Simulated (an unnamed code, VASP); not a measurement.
# One calculation of ZrN, two programs

Contents of INCAR:

```
SYSTEM = ZrN
  ALGO = Normal
  EDIFF = 1E-8
  ENCUT = 520
  GGA = PS
  GGA_COMPAT = .FALSE.
  ISIF = 2
  ISMEAR = -1
  LASPH = .TRUE.
  LCHARG = .FALSE.
  LEFG = .TRUE.
  LREAL = .FALSE.
  LWAVE = .FALSE.
  NBANDS = 16
  NELM = 120
  PREC = Accurate
  SIGMA = 0.01
```

File KPOINTS:

```
k-points
0
G
  9 9 9
  0 0 0
```

Contents of POSCAR:

```
ZrN
1.0
    0.0000000000      2.2842300000      2.3070723000
    2.2842300000      0.0000000000      2.3070723000
    2.2842300000      2.2842300000      0.0000000000
Zr N
1 1
Direct
    0.0000000000      0.0000000000      0.0000000000
    0.5000000000      0.5000000000      0.5000000000
```

Input for the unnamed code:

```yaml
crystal:
  lattice:
    - [0.0, 2.28423, 2.3070723]
    - [2.28423, 0.0, 2.3070723]
    - [2.28423, 2.28423, 0.0]
  atoms:
    - { symbol: Zr, position: [0.0, 0.0, 0.0] }
    - { symbol: "N", position: [0.5, 0.5, 0.5] }
kpoints:
  mp_grid: { grid: [9, 9, 9] }
scf:
  occupations: { method: fermi_dirac, width: 0.01 }
hamiltonian:
  xc: pbesol
  pseudopotentials: { kind: all_electron, datasets: crystal }
output:
  forces: true
  stress: true
  eigenvalues: true
  efg: { contact_densities: true }
```

Change from the starting cell: zz strain of +1 %, crystal datasets.

Alike in both runs: task electric field gradients; functional PBEsol; k mesh 9 × 9 × 9; occupations fermi-dirac, width 0.01 eV; no spin polarisation.

```csv
,VASP,unnamed code
version,VASP 6.6.1,unnamed code
potentials or method,"VASP PAW PBE potentials, release 64 (Zr_sv, N), cutoff 520 eV","all-electron PAW with datasets made for the crystal, scalar-relativistic"
```

|  | VASP | unnamed code | unnamed code less VASP |
| --- | --- | --- | --- |
| pressure (GPa) | -4.9 | -5.2 | -0.33 |
| traceless stress, the component that is largest in VASP (GPa) | -1.84 | -1.82 | +0.025 |
| size of Vzz on the site where it differs most (V/Å²) | 4.0 | 3.9 | -0.16 |

VASP's potentials were made for PBE, not for PBEsol. The unnamed code ran all-electron here, and VASP with PAW potentials.

Cost of the runs:

- unnamed code: 6.5 s of wall time on 1 thread of an Arm Neoverse V1, started by `dft run input.yaml --threads 1 --pin off --max-ram 3072MiB --backend cpu --events-out ev --progress --plain --runs-dir out`.

Each run was timed once on a host shared with other jobs, which can slow it. A run may also have computed things that aren't shown. The unnamed code was a development build.
